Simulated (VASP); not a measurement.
# InSe in VASP: single point with PBEsol+D4

Aim: the single point of InSe with PBEsol+D4.

All numbers are computed with VASP 6.6.1; they aren't measurements. Logs are shortened: lines on timing, memory, paths and dates and some standing lists are left out, and cuts for length are marked.

**1. The cell of the first run**

The cell holds a slab with vacuum, 4 atoms: a = 3.966 Å, b = 3.966 Å, c = 26.960 Å, α = 90.00°, β = 90.00°, γ = 120.00°.

**2. Single point, PBEsol+D4**

INCAR

```
SYSTEM = InSe
PREC = Accurate
ENCUT = 400
EDIFF = 1E-6
ISMEAR = 0
SIGMA = 0.04
LREAL = .False.
LASPH = .True.
NELM = 120
ALGO = Normal
ISIF = 2
LWAVE = .False.
LCHARG = .False.
LDIPOL = .True.
IDIPOL = 3
DIPOL = 0.5 0.5 0.622
GGA = PS
IVDW = 13
NBANDS = 27
GGA_COMPAT = .False.
NELMDL = -8
```

KPOINTS

```
Automatic mesh
0
Gamma
  12 12 1
  0 0 0
```

POSCAR

```
InSe
1.0
    3.9664110441      0.0000000000      0.0000000000
   -1.9832055220      3.4350127261      0.0000000000
    0.0000000000      0.0000000000     26.9600000000
Se In
2 2
Direct
    0.0000000000      0.0000000000      0.5231166506
    0.0000000000      0.0000000000      0.7214304349
    0.6666666667      0.3333333333      0.5710947807
    0.6666666667      0.3333333333      0.6734460286
```

Potentials or basis: VASP PAW PBE potentials, release 64 (Se, In_d).

The run is started by

```bash
$ cat potpaw_PBE.64/Se/POTCAR potpaw_PBE.64/In_d/POTCAR > POTCAR
$ mpirun -np 1 vasp_std > vasp.out
```

OUTCAR:

```text
SYSTEM = InSe
   PREC = Accurate
   ENCUT = 400
   EDIFF = 1E-6
   ISMEAR = 0
   LREAL = .False.
   LASPH = .True.
   NELM = 120
   ISIF = 2
   GGA = PS
   IVDW = 13
   NELMDL = -8

 ion  position               nearest neighbor table
   1  0.000  0.000  0.523-   3 2.63   3 2.63   3 2.63
   2  0.000  0.000  0.721-   4 2.63   4 2.63   4 2.63
   3  0.667  0.333  0.571-   1 2.63   1 2.63   1 2.63   4 2.76
   4  0.667  0.333  0.673-   2 2.63   2 2.63   2 2.63   3 2.76

  LATTYP: Found a hexagonal cell.
 ALAT       =     3.9664110441
 C/A-ratio  =     6.7970766772

  Lattice vectors:

 A1 = (   3.9664110441,   0.0000000000,   0.0000000000)
 A2 = (  -1.9832055220,   3.4350127261,   0.0000000000)
 A3 = (   0.0000000000,   0.0000000000,  26.9600000000)

Analysis of symmetry for initial positions (statically):
=====================================================================
 Subroutine PRICEL returns:
 Original cell was already a primitive cell.

 Routine SETGRP: Setting up the symmetry group for a
 hexagonal supercell.

 Subroutine GETGRP returns: Found 12 space group operations
 (whereof  6 operations were pure point group operations)
 out of a pool of 24 trial point group operations.

The static configuration has the point symmetry C_3v.
 The point group associated with its full space group is D_3h.

Analysis of symmetry for dynamics (positions and initial velocities):
=====================================================================
 Subroutine PRICEL returns:
 Original cell was already a primitive cell.

 Routine SETGRP: Setting up the symmetry group for a
 hexagonal supercell.

 Subroutine GETGRP returns: Found 12 space group operations
 (whereof  6 operations were pure point group operations)
 out of a pool of 24 trial point group operations.

The dynamic configuration has the point symmetry C_3v.
 The point group associated with its full space group is D_3h.

 Subroutine INISYM returns: Found 12 space group operations
 (whereof  6 operations are pure point group operations),
 and found     1 'primitive' translations

----------------------------------------------------------------------------------------

                                     Primitive cell

  volume of cell :     367.3212

  direct lattice vectors                    reciprocal lattice vectors
     3.966411044  0.000000000  0.000000000     0.252117087  0.145559868  0.000000000
    -1.983205522  3.435012726  0.000000000     0.000000000  0.291119737  0.000000000
     0.000000000  0.000000000 26.960000000     0.000000000  0.000000000  0.037091988

  length of vectors
     3.966411044  3.966411044 26.960000000     0.291119737  0.291119737  0.037091988

  position of ions in fractional coordinates (direct lattice)
     0.000000000  0.000000000  0.523116651
     0.000000000  0.000000000  0.721430435
     0.666666667  0.333333333  0.571094781
     0.666666667  0.333333333  0.673446029

  ion indices of the primitive-cell ions
   primitive index   ion index
                 1           1
                 2           2
                 3           3
                 4           4

----------------------------------------------------------------------------------------

 KPOINTS: Automatic mesh

Automatic generation of k-mesh.
 Grid dimensions read from file:
 generate k-points for:   12   12    1

 Generating k-lattice:

  Cartesian coordinates                     Fractional coordinates (reciprocal lattice)
     0.021009757  0.012129989  0.000000000     0.083333333 -0.000000000  0.000000000
     0.000000000  0.024259978  0.000000000     0.000000000  0.083333333  0.000000000
     0.000000000  0.000000000  0.037091988     0.000000000  0.000000000  1.000000000

  Length of vectors
     0.024259978  0.024259978  0.037091988

  Shift w.r.t. Gamma in fractional coordinates (k-lattice)
     0.000000000  0.000000000  0.000000000

 Subroutine IBZKPT returns following result:
 ===========================================

 Found     19 irreducible k-points:

 Following reciprocal coordinates:
            Coordinates               Weight
  0.000000  0.000000  0.000000      1.000000
  0.083333  0.000000  0.000000      6.000000
  0.166667  0.000000  0.000000      6.000000
  0.250000  0.000000  0.000000      6.000000
  0.333333  0.000000  0.000000      6.000000
  0.416667  0.000000  0.000000      6.000000
[... 11 lines left out ...]
  0.333333  0.250000  0.000000     12.000000
  0.333333  0.333333  0.000000      2.000000
   k-points           NKPTS =     19   k-points in BZ     NKDIM =     19   number of bands    NBANDS=     27
   number of dos      NEDOS =    301   number of ions     NIONS =      4
   total plane-waves  NPLWV = 141120
   dimension x,y,z NGX =    28 NGY =   28 NGZ =  180
   dimension x,y,z NGXF=    56 NGYF=   56 NGZF=  360
   ions per type =               2   2
   NGX,Y,Z   is equivalent  to a cutoff of  11.74, 11.74, 11.10 a.u.
   NGXF,Y,Z  is equivalent  to a cutoff of  23.47, 23.47, 22.20 a.u.
 SYSTEM =  InSe
   PREC   = accura    normal or accurate (medium, high low for compatibility)
   ISTART =      0    job   : 0-new  1-cont  2-samecut
   ICHARG =      2    charge: 1-file 2-atom 10-const
   ISPIN  =      1    spin polarized calculation?
   LNONCOLLINEAR =      F non collinear calculations
   LSORBIT =      F    spin-orbit coupling
   LASPH  =      T    aspherical Exc in radial PAW
   ENCUT  =  400.0 eV  29.40 Ry    5.42 a.u.   6.47  6.47 43.96*2*pi/ulx,y,z
   NELM   =    120;   NELMIN=  2; NELMDL= -8     # of ELM steps
   EDIFF  = 0.1E-05   stopping-criterion for ELM
   LREAL  =      F    real-space projection
   EDIFFG = 0.1E-04   stopping-criterion for IOM
   NSW    =      0    number of steps for IOM
   IBRION =     -1    ionic relax: 0-MD 1-quasi-New 2-CG
   NFREE  =      0    steps in history (QN), initial steepest desc. (CG)
   ISIF   =      2    stress and relaxation
   ISYM   =      2    0-nonsym 1-usesym 2-fastsym
   POTIM  = 0.5000    time-step for ionic-motion
   TEBEG  =    0.0;   TEEND  =   0.0 temperature during run
   PSTRESS=    0.0 pullay stress
   NELECT =      38.0000    total number of electrons
   NUPDOWN=      -1.0000    fix difference up-down
   EMIN   =  10.00;   EMAX   =-10.00  energy-range for DOS
   EFERMI =   0.00;   METHOD = LEGACY
   ISMEAR =     0;   SIGMA  =   0.04  broadening in eV -4-tet -1-fermi 0-gaus
   EFERMI_NEDOS =   21; number of points for ismear=-14 and -15
   IALGO  =     38    algorithm
   IMIX   =      4    mixing-type and parameters
     AMIX     =   0.40;   BMIX     =  1.00
     AMIX_MAG =   1.60;   BMIX_MAG =  1.00
  volume/ion in A,a.u.               =      91.83       619.70
  Fermi-wavevector in a.u.,A,eV,Ry     =   0.768518  1.452288  8.035872  0.590620
  Thomas-Fermi vector in A             =   1.869308
   LORBIT       =      0    0 simple, 1 ext, 2 COOP (PROOUT), +10 PAW based schemes
   GGA     = PS    functional components
   LHFCALC =     F    Hartree Fock is set to
   AEXX    =    0.0000 exact exchange contribution
   IVDW    =    13    specifies the selected vdW correction
   LEPSILON=     F    determine dielectric tensor
   LRPA    =     F    only Hartree local field effects (RPA)
 non-spin polarized calculation
 Gauss-broadening in eV      SIGMA  =   0.04
  energy-cutoff  :      400.00
  volume of cell :      367.32
 maximum number of plane-waves:      6723
 NGX is ok and might be reduce to    28
   NGX = 13   NGY = 13   NGZ = 87

 dipolmoment           0.000000      0.000000     -0.000001 electrons x Angstroem

 number of electron      37.9999992 magnetization

 dipolmoment           0.000000      0.000000      0.001013 electrons x Angstroem

 Free energy of the ion-electron system (eV)
  ---------------------------------------------------
  ext. energy  EPLUGINS =         0.00000000
  ---------------------------------------------------
  free energy    TOTEN  =       -15.55302676 eV

  energy without entropy =      -15.55302676  energy(sigma->0) =      -15.55302676

 E-fermi :  -2.9271     XC(G=0):  -3.2200

 val. band max:       -3.1142044855   @ k =   0.1667   0.0000   0.0000
 cond. band min:      -1.3519867645   @ k =   0.0000   0.0000   0.0000
 fundamental gap:      1.7622177210
 Fermi energy:        -2.9270712827

 k-point     1 :       0.0000    0.0000    0.0000
  band No.  band energies     occupation
      1     -17.0631      2.00000
      2     -16.8575      2.00000
      3     -16.8575      2.00000
      4     -16.7644      2.00000
      5     -16.7644      2.00000
      6     -16.7543      2.00000
[... 19 lines left out ...]
     26       3.1069      0.00000
     27       3.2662      0.00000

 k-point     2 :       0.0833    0.0000    0.0000
  band No.  band energies     occupation
      1     -17.0630      2.00000
      2     -16.8887      2.00000
      3     -16.8563      2.00000
      4     -16.8017      2.00000
      5     -16.7589      2.00000
      6     -16.7570      2.00000
[... 19 lines left out ...]
     26       3.0648      0.00000
     27       3.1948      0.00000

 k-point     3 :       0.1667    0.0000    0.0000
  band No.  band energies     occupation
      1     -17.0685      2.00000
      2     -16.9532      2.00000
      3     -16.8842      2.00000
      4     -16.8541      2.00000
      5     -16.7632      2.00000
      6     -16.7442      2.00000
[... 19 lines left out ...]
     26       3.0058      0.00000
     27       3.4302      0.00000

 k-point     4 :       0.2500    0.0000    0.0000
  band No.  band energies     occupation
      1     -17.1018      2.00000
      2     -16.9944      2.00000
      3     -16.9700      2.00000
      4     -16.8533      2.00000
      5     -16.7715      2.00000
      6     -16.7239      2.00000
[... 19 lines left out ...]
     26       3.2566      0.00000
     27       3.8267      0.00000
[... 366 lines left out ...]
      4     -16.8732      2.00000
      5     -16.7655      2.00000
      6     -16.7051      2.00000
[... 19 lines left out ...]
     26       4.4736      0.00000
     27       4.6244      0.00000

 k-point    18 :       0.3333    0.2500    0.0000
  band No.  band energies     occupation
      1     -17.2057      2.00000
      2     -17.1020      2.00000
      3     -16.9964      2.00000
      4     -16.8788      2.00000
      5     -16.7611      2.00000
      6     -16.7056      2.00000
[... 19 lines left out ...]
     26       4.7933      0.00000
     27       4.8258      0.00000

 k-point    19 :       0.3333    0.3333    0.0000
  band No.  band energies     occupation
      1     -17.2085      2.00000
      2     -17.1065      2.00000
      3     -16.9956      2.00000
      4     -16.8828      2.00000
      5     -16.7545      2.00000
      6     -16.7114      2.00000
[... 19 lines left out ...]
     26       4.6898      0.00000
     27       5.0254      0.00000

------------------------ aborting loop because EDIFF is reached ----------------------------------------

 vacuum level on the upper side and lower side of the slab       (xc-potential included)        -0.104        -0.116

  DFT-D4 for vdW energy calculation

  Edisp (eV):   -0.54410

  FORCE on cell =-STRESS in cart. coord.  units (eV):
  Direction    XX          YY          ZZ          XY          YZ          ZX
  --------------------------------------------------------------------------------------
  -------------------------------------------------------------------------------------
  Total       0.02830     0.02830     0.02113     0.00000     0.00000    -0.00000
  in kB       0.12346     0.12346     0.09216     0.00000     0.00000    -0.00000
  external pressure =        0.11 kB  Pullay stress =        0.00 kB

 VOLUME and BASIS-vectors are now :
 -----------------------------------------------------------------------------
  energy-cutoff  :      400.00
  volume of cell :      367.32
      direct lattice vectors                 reciprocal lattice vectors
     3.966411044  0.000000000  0.000000000     0.252117087  0.145559868  0.000000000
    -1.983205522  3.435012726  0.000000000     0.000000000  0.291119737  0.000000000
     0.000000000  0.000000000 26.960000000     0.000000000  0.000000000  0.037091988

 POSITION                                       TOTAL-FORCE (eV/Angst)
 -----------------------------------------------------------------------------------
      0.00000      0.00000     14.10322         0.000000     -0.000000     -0.021722
      0.00000      0.00000     19.44976         0.000000     -0.000000      0.021722
      1.98321      1.14500     15.39672        -0.000000      0.000000      0.017870
      1.98321      1.14500     18.15610        -0.000000      0.000000     -0.017870
 -----------------------------------------------------------------------------------
    total drift:                                0.000001     -0.000000      0.128248

  FREE ENERGIE OF THE ION-ELECTRON SYSTEM (eV)
  ---------------------------------------------------
  free  energy   TOTEN  =       -16.0971276140 eV

  energy  without entropy=      -16.0971276140  energy(sigma->0) =      -16.09712761

 vacuum level on the upper side and lower side of the slab         2.812         2.799
```

It took 6.5 min on 1 thread of Intel Xeon (Emerald Rapids), shared host; peak memory 0.42 GiB.

Results:

* Free energy: -16.0971 eV
* Largest force: 0.022 eV/Å
* Band gap on the k mesh: 1.76 eV (least direct gap 1.84 eV)
* Dispersion energy per atom: -0.136 eV

Forces in eV/Å, atoms in the order of the input:
```
Se   0.000  0.000 -0.022
Se   0.000  0.000  0.022
In   0.000  0.000  0.018
In   0.000  0.000 -0.018
```

Levels at points of the mesh, in eV from the valence-band top:
| k point | band 15 | band 16 | band 17 | band 18 | band 19 | band 20 | band 21 | band 22 | band 23 | band 24 |
| --- | --- | --- | --- | --- | --- | --- | --- | --- | --- | --- |
| (0.00, 0.00, 0.00) | -0.37 | -0.37 | -0.29 | -0.29 | -0.08 | 1.76 | 2.93 | 5.21 | 5.21 | 5.69 |
| (0.50, 0.00, 0.00) | -2.57 | -1.57 | -1.49 | -1.30 | -0.96 | 2.32 | 2.43 | 4.19 | 4.55 | 5.39 |

Caveat: the PAW data sets were made with another functional, which shifts forces and pressure a little; spin-orbit coupling is left out, which moves the levels of the heavy elements.
